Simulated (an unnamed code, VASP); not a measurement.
# BP in VASP and in the unnamed code

The input INCAR:

```
SYSTEM = BP
  PREC = Accurate
  ENCUT = 600
  EDIFF = 1E-7
  ISMEAR = 0
  SIGMA = 0.02
  LREAL = .FALSE.
  LASPH = .TRUE.
  NELM = 80
  ALGO = Normal
  ISIF = 3
  LWAVE = .FALSE.
  LCHARG = .FALSE.
  GGA = CA
  IBRION = 2
  NSW = 100
  EDIFFG = -0.002
```

Contents of KPOINTS:

```
regular mesh
0
G
  10 10 10
  0 0 0
```

File POSCAR:

```
BP
1.0
    0.0000000000      2.2660723800      2.2660723800
    2.2660723800      0.0000000000      2.2660723800
    2.2660723800      2.2660723800      0.0000000000
B P
1 1
Direct
    0.0000000000      0.0000000000      0.0000000000
    0.7500000000      0.7500000000      0.7500000000
```

Input for the unnamed code:

```yaml
crystal:
  lattice:
    - [0.0, 2.26607238, 2.26607238]
    - [2.26607238, 0.0, 2.26607238]
    - [2.26607238, 2.26607238, 0.0]
  atoms:
    - { symbol: B, position: [0.0, 0.0, 0.0] }
    - { symbol: P, position: [0.75, 0.75, 0.75] }
basis:
  ecutwfc: 420
kpoints:
  mp_grid: { grid: [10, 10, 10] }
hamiltonian:
  xc: lda
  pseudopotentials: { kind: paw, paw: { folder: soft_1 } }
scf:
  occupations: { method: gaussian, width: 0.02 }
output:
  forces: true
  stress: true
  eigenvalues: true
  write_density: true
  write_potential: true
  elf: true
  volumetric_format: npy
relax:
  adjacent_minimum: "off"
  f_tol: 0.002
  max_steps: 80
  cell: { stress_tol: 0.02 }
```

Alike in both runs: task relaxation of cell and atoms; functional LDA; k mesh 10 × 10 × 10; occupations gaussian, width 0.02 eV; no spin polarisation.

|  | VASP | unnamed code |
| --- | --- | --- |
| version | VASP 6.6.1 | unnamed code |
| potentials or method | VASP PAW LDA potentials, release 64 (B, P), cutoff 600 eV | scalar-relativistic, plane waves, PAW |
| valence electrons in the cell | 8 | 8 |

|  | VASP | unnamed code | unnamed code less VASP |
| --- | --- | --- | --- |
| gap on the k mesh at the Fermi level, each at its own relaxed structure (eV) | 1.15 | 1.15 | -0.001 |
| relaxed volume (Å³/atom) | 11.31 | 11.32 | +0.007 |
| relaxed cell length with the largest relative difference (Å) | 3.175 | 3.175 | +0.0006 |

LDA's correlation is that of Perdew and Zunger in VASP and of Perdew and Wang (1992) in the unnamed code.

Run times:

- unnamed code: 4.2 s of wall time on 2 threads of an AMD EPYC 7R43 (Zen 3), started by `dft run input.yaml --threads 2 --pin off --max-ram 5120MiB --backend cpu --events-out ev --progress --plain --runs-dir out`.

Each time is that of a single run on a host shared with other jobs, which can slow it. The unnamed code's time covers its whole relaxation, of 7 steps. The unnamed code was a development build. These times show the scale of the cost.
